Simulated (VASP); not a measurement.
Crystal: Hf2S.

```
Hf S
1.0
     3.43634   -0.02955    0.00480
    -1.74376    2.91111   -0.03245
     0.01667   -0.12048   11.77420
Hf S
4 2
Direct
  0.66804 0.36637 0.91610
  0.30101 0.65835 0.39360
  0.63618 0.32607 0.59518
  0.37070 0.64916 0.10361
  0.05917 0.07644 0.74786
  0.01845 0.04454 0.24244
```

Base run:

| Quantity | Value |
| --- | --- |
| Program | VASP 6.6.1 |
| Functional | PBEsol |
| Potentials or basis | VASP PAW PBE potentials, release 64 (Hf_pv, S) |
| Cutoff | 520 eV |
| k mesh | 8 × 8 × 2 |
| Occupations | gaussian, width 0.1 eV |
| Spin | no spin polarisation |

Its results: pressure -2.3 GPa; largest force 2.500 eV/Å.

Problem. The run is repeated on the same cell with these changes: k mesh from 8 × 8 × 2 to 1 × 1 × 1. What comes out?

Solution. Pressure 25.3 GPa; largest force 4.078 eV/Å.

Caveats: some runs use coarse meshes; the PAW data sets were made with another functional, which shifts forces and pressure a little.

Of two timed runs behind this (PBEsol single point; inputs of 6 atoms), the shorter took 14 s of wall time and the longer 4 min, on one MPI rank of AMD EPYC 9R45 (Zen 5). Launch command of the longer: `mpirun -np 1 vasp_std > vasp.out`. The hosts were shared with other jobs, which can slow a run.
